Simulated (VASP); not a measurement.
# NiO2 (P-3m1) in VASP: notebook

The runs below take NiO2 through single point, with LDA.

Everything below comes from runs of VASP 6.6.1. Logs are shortened: lines on timing, memory, paths and dates and some standing lists are left out, and cuts for length are marked.

## Step 1: The cell of the first run

Symmetry: P-3m1, No. 164, trigonal system. The conventional cell has a = 2.763 Å, b = 2.763 Å, c = 4.206 Å, α = 90.00°, β = 90.00°, γ = 120.00°. Within 2.4 Å of Ni (site symmetry -3m) lie 6 O at 1.82 Å. Within 2.4 Å of O (site symmetry 3m) lie 3 Ni at 1.82 Å and 3 O at 2.36 Å.

## Step 2: Single point, LDA

Input file INCAR:

```
SYSTEM = NiO2
PREC     = Accurate       ! precision mode
ENCUT    = 700            ! plane-wave cutoff, eV
EDIFF    = 1E-6           ! SCF threshold, eV
ISMEAR   = 0              ! smearing method
SIGMA    = 0.05           ! smearing width, eV
LREAL    = .False.        ! projectors in reciprocal space
LASPH    = .True.         ! aspherical terms in the spheres
NELM     = 120            ! most SCF steps
ALGO     = Normal         ! electronic algorithm
ISIF     = 2              ! what is computed and relaxed
LWAVE    = .False.        ! write WAVECAR
LCHARG   = .False.        ! write CHGCAR
GGA      = CA             ! functional
NBANDS   = 22             ! bands
GGA_COMPAT= .False.
```

Input file KPOINTS:

```
regular mesh
0
Gamma
  12 12 6
  0 0 0
```

Input file POSCAR:

```
NiO2
1.0
    2.7627792314      0.0000000000      0.0000000000
   -1.3813896157      2.3926369995      0.0000000000
    0.0000000000      0.0000000000      4.2061363981
Ni O
1 2
Direct
    0.0000000000      0.0000000000      0.5000000000
    0.6666666667      0.3333333333      0.7067356968
    0.3333333333      0.6666666667      0.2932643032
```

Potentials or basis: VASP PAW LDA potentials, release 64 (Ni_sv_GW, O).

Started as:

```
$ cat potpaw_LDA.64/Ni_sv_GW/POTCAR potpaw_LDA.64/O/POTCAR > POTCAR
$ mpirun -np 1 vasp_std > vasp.out
```

OUTCAR:

```text
SYSTEM = NiO2
   PREC = Accurate
   ENCUT = 700
   EDIFF = 1E-6
   ISMEAR = 0
   LREAL = .False.
   LASPH = .True.
   NELM = 120
   ISIF = 2
   GGA = CA

 ion  position               nearest neighbor table
   1  0.000  0.000  0.500-   2 1.82   3 1.82   2 1.82   3 1.82   2 1.82   3 1.82
   2  0.667  0.333  0.707-   1 1.82   1 1.82   1 1.82
   3  0.333  0.667  0.293-   1 1.82   1 1.82   1 1.82

  LATTYP: Found a hexagonal cell.
 ALAT       =     2.7627792314
 C/A-ratio  =     1.5224294255

  Lattice vectors:

 A1 = (   2.7627792314,   0.0000000000,   0.0000000000)
 A2 = (  -1.3813896157,   2.3926369995,   0.0000000000)
 A3 = (   0.0000000000,   0.0000000000,   4.2061363981)

Analysis of symmetry for initial positions (statically):
=====================================================================
 Subroutine PRICEL returns:
 Original cell was already a primitive cell.

 Routine SETGRP: Setting up the symmetry group for a
 hexagonal supercell.

 Subroutine GETGRP returns: Found 12 space group operations
 (whereof 12 operations were pure point group operations)
 out of a pool of 24 trial point group operations.

The static configuration has the point symmetry D_3d.

Analysis of symmetry for dynamics (positions and initial velocities):
=====================================================================
 Subroutine PRICEL returns:
 Original cell was already a primitive cell.

 Routine SETGRP: Setting up the symmetry group for a
 hexagonal supercell.

 Subroutine GETGRP returns: Found 12 space group operations
 (whereof 12 operations were pure point group operations)
 out of a pool of 24 trial point group operations.

The dynamic configuration has the point symmetry D_3d.

 Subroutine INISYM returns: Found 12 space group operations
 (whereof 12 operations are pure point group operations),
 and found     1 'primitive' translations

----------------------------------------------------------------------------------------

                                     Primitive cell

  volume of cell :      27.8039

  direct lattice vectors                    reciprocal lattice vectors
     2.762779231  0.000000000  0.000000000     0.361954364  0.208974450  0.000000000
    -1.381389616  2.392637000  0.000000000     0.000000000  0.417948899  0.000000000
     0.000000000  0.000000000  4.206136398     0.000000000  0.000000000  0.237747877

  length of vectors
     2.762779231  2.762779231  4.206136398     0.417948899  0.417948899  0.237747877

  position of ions in fractional coordinates (direct lattice)
     0.000000000  0.000000000  0.500000000
     0.666666667  0.333333333  0.706735697
     0.333333333  0.666666667  0.293264303

  ion indices of the primitive-cell ions
   primitive index   ion index
                 1           1
                 2           2
                 3           3

----------------------------------------------------------------------------------------

 KPOINTS: regular mesh

Automatic generation of k-mesh.
 Grid dimensions read from file:
 generate k-points for:   12   12    6

 Generating k-lattice:

  Cartesian coordinates                     Fractional coordinates (reciprocal lattice)
     0.030162864  0.017414537  0.000000000     0.083333333  0.000000000  0.000000000
     0.000000000  0.034829075  0.000000000     0.000000000  0.083333333  0.000000000
     0.000000000  0.000000000  0.039624646     0.000000000  0.000000000  0.166666667

  Length of vectors
     0.034829075  0.034829075  0.039624646

  Shift w.r.t. Gamma in fractional coordinates (k-lattice)
     0.000000000  0.000000000  0.000000000

 Subroutine IBZKPT returns following result:
 ===========================================

 Found    100 irreducible k-points:

 Following reciprocal coordinates:
            Coordinates               Weight
  0.000000  0.000000  0.000000      1.000000
  0.083333  0.000000  0.000000      6.000000
  0.166667  0.000000  0.000000      6.000000
  0.250000  0.000000  0.000000      6.000000
  0.333333  0.000000  0.000000      6.000000
  0.416667  0.000000  0.000000      6.000000
[... 16 lines left out ...]
  0.166667  0.000000  0.166667      6.000000
  0.000000  0.166667  0.166667      6.000000
 [... further k-points ...]
   k-points           NKPTS =    100   k-points in BZ     NKDIM =    100   number of bands    NBANDS=     22
   number of dos      NEDOS =    301   number of ions     NIONS =      3
   total plane-waves  NPLWV =  20736
   dimension x,y,z NGX =    24 NGY =   24 NGZ =   36
   dimension x,y,z NGXF=    48 NGYF=   48 NGZF=   72
   ions per type =               1   2
   NGX,Y,Z   is equivalent  to a cutoff of  14.44, 14.44, 14.23 a.u.
   NGXF,Y,Z  is equivalent  to a cutoff of  28.88, 28.88, 28.46 a.u.
 SYSTEM =  NiO2
   PREC   = accura    normal or accurate (medium, high low for compatibility)
   ISTART =      0    job   : 0-new  1-cont  2-samecut
   ICHARG =      2    charge: 1-file 2-atom 10-const
   ISPIN  =      1    spin polarized calculation?
   LNONCOLLINEAR =      F non collinear calculations
   LSORBIT =      F    spin-orbit coupling
   LASPH  =      T    aspherical Exc in radial PAW
   ENCUT  =  700.0 eV  51.45 Ry    7.17 a.u.   5.96  5.96  9.07*2*pi/ulx,y,z
   NELM   =    120;   NELMIN=  2; NELMDL= -5     # of ELM steps
   EDIFF  = 0.1E-05   stopping-criterion for ELM
   LREAL  =      F    real-space projection
   EDIFFG = 0.1E-04   stopping-criterion for IOM
   NSW    =      0    number of steps for IOM
   IBRION =     -1    ionic relax: 0-MD 1-quasi-New 2-CG
   NFREE  =      0    steps in history (QN), initial steepest desc. (CG)
   ISIF   =      2    stress and relaxation
   ISYM   =      2    0-nonsym 1-usesym 2-fastsym
   POTIM  = 0.5000    time-step for ionic-motion
   TEBEG  =    0.0;   TEEND  =   0.0 temperature during run
   PSTRESS=    0.0 pullay stress
   NELECT =      30.0000    total number of electrons
   NUPDOWN=      -1.0000    fix difference up-down
   EMIN   =  10.00;   EMAX   =-10.00  energy-range for DOS
   EFERMI =   0.00;   METHOD = LEGACY
   ISMEAR =     0;   SIGMA  =   0.05  broadening in eV -4-tet -1-fermi 0-gaus
   EFERMI_NEDOS =   21; number of points for ismear=-14 and -15
   IALGO  =     38    algorithm
   IMIX   =      4    mixing-type and parameters
     AMIX     =   0.40;   BMIX     =  1.00
     AMIX_MAG =   1.60;   BMIX_MAG =  1.00
  volume/ion in A,a.u.               =       9.27        62.54
  Fermi-wavevector in a.u.,A,eV,Ry     =   1.679113  3.173063 38.360522  2.819419
  Thomas-Fermi vector in A             =   2.763082
   LORBIT       =      0    0 simple, 1 ext, 2 COOP (PROOUT), +10 PAW based schemes
   GGA     = CA    functional components
   LHFCALC =     F    Hartree Fock is set to
   AEXX    =    0.0000 exact exchange contribution
   IVDW    =     0    specifies the selected vdW correction
   LEPSILON=     F    determine dielectric tensor
   LRPA    =     F    only Hartree local field effects (RPA)
 non-spin polarized calculation
 Gauss-broadening in eV      SIGMA  =   0.05
  energy-cutoff  :      700.00
  volume of cell :       27.80
 maximum number of plane-waves:      1188
   NGX = 11   NGY = 11   NGZ = 19

 number of electron      30.0000000 magnetization

 Free energy of the ion-electron system (eV)
  ---------------------------------------------------
  ext. energy  EPLUGINS =         0.00000000
  ---------------------------------------------------
  free energy    TOTEN  =       -21.03266407 eV

  energy without entropy =      -21.03266407  energy(sigma->0) =      -21.03266407

 E-fermi :   4.0374     XC(G=0): -12.4023

 val. band max:        3.4903096136   @ k =   0.0833   0.0000   0.5000
 cond. band min:       4.2612105066   @ k =   0.3333   0.0000   0.3333
 fundamental gap:      0.7709008930
 Fermi energy:         4.0373877651

 k-point     1 :       0.0000    0.0000    0.0000
  band No.  band energies     occupation
      1    -100.0766      2.00000
      2     -61.1657      2.00000
      3     -61.1657      2.00000
      4     -60.7719      2.00000
      5     -17.0501      2.00000
      6     -13.6559      2.00000
[... 14 lines left out ...]
     21      23.0077      0.00000
     22      23.0077      0.00000

 k-point     2 :       0.0833    0.0000    0.0000
  band No.  band energies     occupation
      1    -100.0762      2.00000
      2     -61.1701      2.00000
      3     -61.1667      2.00000
      4     -60.7712      2.00000
      5     -16.9436      2.00000
      6     -13.6844      2.00000
[... 14 lines left out ...]
     21      22.1888      0.00000
     22      23.2826      0.00000

 k-point     3 :       0.1667    0.0000    0.0000
  band No.  band energies     occupation
      1    -100.0750      2.00000
      2     -61.1823      2.00000
      3     -61.1695      2.00000
      4     -60.7695      2.00000
      5     -16.6380      2.00000
      6     -13.7675      2.00000
[... 14 lines left out ...]
     21      20.7600      0.00000
     22      24.1954      0.00000

 k-point     4 :       0.2500    0.0000    0.0000
  band No.  band energies     occupation
      1    -100.0737      2.00000
      2     -61.1991      2.00000
      3     -61.1736      2.00000
      4     -60.7672      2.00000
      5     -16.1764      2.00000
      6     -13.8993      2.00000
[... 14 lines left out ...]
     21      19.8953      0.00000
     22      22.7064      0.00000

 k-point     5 :       0.3333    0.0000    0.0000
  band No.  band energies     occupation
      1    -100.0721      2.00000
      2     -61.2155      2.00000
      3     -61.1776      2.00000
      4     -60.7649      2.00000
      5     -15.6316      2.00000
      6     -14.0760      2.00000
[... 417 lines left out ...]
 k-point    22 :       0.0000    0.0833    0.1667
  band No.  band energies     occupation
      1    -100.0763      2.00000
      2     -61.1701      2.00000
      3     -61.1667      2.00000
      4     -60.7714      2.00000
      5     -16.8975      2.00000
      6     -13.7763      2.00000
[... 14 lines left out ...]
     21      22.2514      0.00000
     22      23.2639      0.00000

 k-point    23 :       0.1667    0.0000    0.1667
  band No.  band energies     occupation
      1    -100.0752      2.00000
      2     -61.1824      2.00000
      3     -61.1696      2.00000
      4     -60.7697      2.00000
      5     -16.5954      2.00000
      6     -13.8417      2.00000
[... 14 lines left out ...]
     21      20.8198      0.00000
     22      24.0455      0.00000

 k-point    24 :       0.0000    0.1667    0.1667
  band No.  band energies     occupation
      1    -100.0752      2.00000
      2     -61.1823      2.00000
      3     -61.1696      2.00000
      4     -60.7697      2.00000
      5     -16.5927      2.00000
      6     -13.8483      2.00000
[... 14 lines left out ...]
     21      20.8777      0.00000
     22      23.9564      0.00000

 [... further k-points ...]

------------------------ aborting loop because EDIFF is reached ----------------------------------------

  FORCE on cell =-STRESS in cart. coord.  units (eV):
  Direction    XX          YY          ZZ          XY          YZ          ZX
  --------------------------------------------------------------------------------------
  -------------------------------------------------------------------------------------
  Total        1.7230319      1.7230319      1.7824284      0.0000000      0.0000000      0.0000000
  in kB       99.2881830     99.2881830    102.7108485      0.0000000      0.0000000      0.0000000
  external PRESSURE =     100.4290715 kB  Pullay stress =       0.0000000 kB

 VOLUME and BASIS-vectors are now :
 -----------------------------------------------------------------------------
  energy-cutoff  :      700.00
  volume of cell :       27.80
      direct lattice vectors                 reciprocal lattice vectors
     2.762779231  0.000000000  0.000000000     0.361954364  0.208974450  0.000000000
    -1.381389616  2.392637000  0.000000000     0.000000000  0.417948899  0.000000000
     0.000000000  0.000000000  4.206136398     0.000000000  0.000000000  0.237747877

 POSITION                                       TOTAL-FORCE (eV/Angst)
 -----------------------------------------------------------------------------------
      0.00000      0.00000      2.10307         0.000000      0.000000     -0.000000
      1.38139      0.79755      2.97263        -0.000000      0.000000      1.177017
     -0.00000      1.59509      1.23351         0.000000      0.000000     -1.177017
 -----------------------------------------------------------------------------------
    total drift:                                0.000000      0.000000      0.000000

  FREE ENERGIE OF THE ION-ELECTRON SYSTEM (eV)
  ---------------------------------------------------
  free  energy   TOTEN  =       -21.0326640703 eV

  energy  without entropy=      -21.0326640703  energy(sigma->0) =      -21.03266407
```

It took 83 s on 1 thread of Intel Xeon Platinum 8175M at 2.50GHz (Skylake/Cascade Lake), shared host; peak memory 0.23 GiB.

What came out:

```
Free energy            : -21.0327 eV
Pressure               : 10.0 GPa
Largest force          : 1.177 eV/Å
Band gap on the k mesh : 0.77 eV (least direct gap 1.18 eV)
```

Forces in eV/Å, atoms in the order of the input:
```
Ni   0.000  0.000  0.000
O    0.000  0.000  1.177
O    0.000  0.000 -1.177
```

Stress tensor (GPa, compression positive):
```
 9.93  0.00  0.00
 0.00  9.93  0.00
 0.00  0.00 10.27
```

Caveat: the cell stands under pressure; semilocal functionals underestimate gaps, and a narrow one can read as zero; the run has no spin polarisation; forces of over 1 eV/Å act on the atoms, so gaps and moduli don't describe the material at rest.

## Step 3: Single point, LDA

This run uses another cell than the first one, of the same volume but with other edges.

Input file INCAR:

```
SYSTEM = NiO2
ALGO = Normal
EDIFF = 1E-6
ENCUT = 700
GGA = CA
GGA_COMPAT = .False.
ISIF = 2
ISMEAR = 0
LASPH = .True.
LCHARG = .True.
LELF = .True.
LREAL = .False.
LVHAR = .True.
LWAVE = .False.
NBANDS = 22
NELM = 120
PREC = Accurate
SIGMA = 0.05
```

Input file KPOINTS:

```
k-points
0
Gamma
  12 12 6
  0 0 0
```

Input file POSCAR:

```
NiO2
1.0
    2.7239885620      0.0000000000      0.0000000000
   -1.3619942810      2.3590432943      0.0000000000
    0.0000000000      0.0000000000      4.3267834318
Ni O
1 2
Direct
    0.0000000000      0.0000000000      0.5000000000
    0.6666666667      0.3333333333      0.6948483030
    0.3333333333      0.6666666667      0.3051516970
```

Potentials or basis: VASP PAW LDA potentials, release 64 (Ni_sv_GW, O).

Started as:

```
$ cat potpaw_LDA.64/Ni_sv_GW/POTCAR potpaw_LDA.64/O/POTCAR > POTCAR
$ mpirun -np 1 vasp_std > vasp.out
```

Run time: 74 s. Hardware: 1 thread of Intel Xeon Platinum 8259CL at 2.50GHz (Skylake/Cascade Lake), shared host; peak memory 0.23 GiB.

Results (log left out):

```
Free energy            : -20.8432 eV
Pressure               : 24.6 GPa
Largest force          : 2.330 eV/Å
Band gap on the k mesh : 0.90 eV (least direct gap 1.38 eV)
```

Forces in eV/Å, atoms in the order of the input:
```
Ni   0.000  0.000  0.000
O    0.000  0.000  2.330
O    0.000  0.000 -2.330
```

Stress tensor (GPa, compression positive):
```
26.60  0.00  0.00
 0.00 26.60  0.00
 0.00  0.00 20.60
```

Levels at points of the mesh, in eV from the valence-band top:
| k point | band 12 | band 13 | band 14 | band 15 | band 16 | band 17 | band 18 | band 19 |
| --- | --- | --- | --- | --- | --- | --- | --- | --- |
| (0.00, 0.00, 0.00) | -1.67 | -1.67 | -1.26 | -0.43 | 2.43 | 2.43 | 8.10 | 11.23 |
| (0.50, 0.00, 0.00) | -2.65 | -2.38 | -2.19 | -1.28 | 1.54 | 2.39 | 12.82 | 13.12 |
| (0.00, 0.00, 0.50) | -2.78 | -1.71 | -1.71 | -0.02 | 2.49 | 2.49 | 9.97 | 11.12 |
| (0.50, 0.00, 0.50) | -2.38 | -2.20 | -1.87 | -1.42 | 1.55 | 2.28 | 11.45 | 13.30 |

Caveat: the stress differs along the axes, from 21 to 27 GPa; the run has no spin polarisation; forces of over 1 eV/Å act on the atoms, so gaps and moduli don't describe the material at rest. A k mesh can miss the band edges.
